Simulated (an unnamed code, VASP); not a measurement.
## NbVTe4: VASP beside the unnamed code

```xyz
12
Lattice="3.6616 0.0000 0.0000 -1.8308 3.1711 0.0000 0.0000 0.0000 29.1707" Properties=species:S:1:pos:R:3 pbc="T T T"
Nb    0.0000    0.0000   14.5853
Nb    0.0000    0.0000   29.1707
V     0.0000    0.0000    7.2927
V     0.0000    0.0000   21.8780
Te    1.8308    1.0570   12.7318
Te    1.8308    1.0570   27.3171
Te    1.8308    1.0570    5.5872
Te    1.8308    1.0570   20.1725
Te    0.0000    2.1140    8.9981
Te    0.0000    2.1140   23.5834
Te    0.0000    2.1140    1.8536
Te    0.0000    2.1140   16.4389
```

Alike in both runs: task single point; functional PBE; k mesh 6 × 6 × 1; occupations gaussian, width 0.2 eV; collinear spin.

|  | VASP | unnamed code |
| --- | --- | --- |
| version | VASP 6.6.1 | unnamed code |
| potentials or method | VASP PAW PBE potentials, release 64 (Nb_sv, V_sv, Te) | scalar-relativistic, plane waves, PAW |
| plane-wave cutoff (eV) | 500 | 420 |
| valence electrons in the cell | 100 | 180 |

|  | VASP | unnamed code | unnamed code less VASP |
| --- | --- | --- | --- |
| gap on the k mesh at the Fermi level (eV) | none | none | - |
| pressure (GPa) | -0.2 | -0.1 | +0.12 |
| traceless stress, the component that is largest in VASP (GPa) | 0.19 | 0.16 | -0.024 |
| rms of the force components (eV/Å) | 0.006 | 0.008 | +0.0022 |
| net moment per atom (μB) | 0.15 | 0.15 | +0.001 |
| size of the moment on the site where the two differ most (μB) | 0.96 | 0.94 | -0.020 |

Site moments also hang on the region over which each program counts them. Atom by atom the forces differ by 0.004 eV/Å (rms over components). A gap of «none» marks a metal or a gap that the smearing closes. VASP's potentials hold 100 valence electrons a cell and the unnamed code's 180, so a difference there can come from the potentials and not from the codes.

Neither program's run includes spin-orbit coupling.

How long it took:

|  | VASP | unnamed code |
| --- | --- | --- |
| wall time | not given | 36 s |
| run on | 1 core | 1 thread |
| processor | Intel Xeon 8259CL | AMD EPYC 9R45 (Zen 5) |
| launch command | `mpirun -np 1 vasp_std > vasp.out` | `dft run input.yaml --threads 1 --pin off --max-ram 2560MiB --backend cpu --events-out ev --progress --plain --runs-dir out` |

Each time is that of a single run on a shared host, so it is rough. A run may also have computed things that aren't shown. The unnamed code was a development build.
